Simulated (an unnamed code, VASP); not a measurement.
# AlPt in VASP and in the unnamed code

Contents of INCAR:

```
  PREC = Accurate
  ENCUT = 500
  EDIFF = 1E-7
  ISMEAR = 0
  SIGMA = 0.1
  LREAL = F
  LASPH = T
  NELM = 120
  ALGO = Normal
  ISIF = 3
  LWAVE = F
  LCHARG = F
  GGA = PE
  IBRION = 2
  NSW = 90
  EDIFFG = -0.04
  GGA_COMPAT = F
  NELMIN = 4
```

File KPOINTS:

```
Automatic mesh
0
Gamma
  6 6 6
```

File POSCAR:

```
AlPt
1.0
    0.0000000000      2.4852825700      2.4852825700
    2.4852825700      0.0000000000      2.4852825700
    2.4852825700      2.4852825700      0.0000000000
Al Pt
1 1
Direct
    0.5000000000      0.5000000000      0.5000000000
    0.0000000000      0.0000000000      0.0000000000
```

Input for the unnamed code:

```yaml
crystal:
  lattice:
    - [0.0, 2.48528257, 2.48528257]
    - [2.48528257, 0.0, 2.48528257]
    - [2.48528257, 2.48528257, 0.0]
  atoms:
    - { symbol: Al, position: [0.5, 0.5, 0.5] }
    - { symbol: Pt, position: [0.0, 0.0, 0.0] }
basis:
  ecutwfc: 420
kpoints:
  mp_grid: { grid: [6, 6, 6] }
hamiltonian:
  xc: pbe
scf:
  occupations: { method: gaussian, width: 0.1 }
  lower_state_search: "off"
output:
  forces: true
  stress: true
  eigenvalues: true
relax:
  adjacent_minimum: "off"
  f_tol: 0.04
  max_steps: 70
  cell: { stress_tol: 0.4 }
```

Change from the starting cell: species swapped into the PbSe type (Fm-3m, No. 225).

Alike in both runs: task relaxation of cell and atoms; functional PBE; k mesh 6 × 6 × 6; occupations gaussian, width 0.1 eV; no spin polarisation.

```csv
,VASP,unnamed code
version,VASP 6.6.1,unnamed code
potentials or method,"VASP PAW PBE potentials, release 64 (Al, Pt)","scalar-relativistic, plane waves, PAW"
plane-wave cutoff (eV),500,420
valence electrons in the cell,13,21
```

The unnamed code gave:

| Property | Result |
| --- | --- |
| gap on the k mesh at the Fermi level, each at its own relaxed structure (eV) | none |
| relaxed volume (Å³/atom) | 16.92 |
| relaxed length of the cell vector where the two differ most in proportion (Å) | 3.630 |

Q: Which values does VASP return?

A: gap on the k mesh at the Fermi level, each at its own relaxed structure (eV): none; relaxed volume (Å³/atom): 16.93; relaxed length of the cell vector where the two differ most in proportion (Å): 3.631.

A gap of «none» marks a metal or a gap that the smearing closes. VASP's potentials hold 13 valence electrons a cell and the unnamed code's 21, so a difference there can come from the potentials and not from the codes.

The k mesh is coarse, so the values compare programs but aren't converged. Neither program's run includes spin-orbit coupling.

Run times:

|  | VASP | unnamed code |
| --- | --- | --- |
| wall time | not given | 2.3 s |
| run on | 1 core | 1 thread |
| processor | Intel Xeon 8259CL | Intel Xeon Platinum 8375C (Ice Lake) |
| launch command | `mpirun -np 1 vasp_std > vasp.out` | `dft run input.yaml --threads 1 --pin off --max-ram 2560MiB --backend cpu --events-out ev --progress --plain --runs-dir out` |

Each run was timed once on a shared host, so it is rough. The unnamed code's time covers its whole relaxation, of 4 steps. The unnamed code was a development build. These times show the scale of the cost.
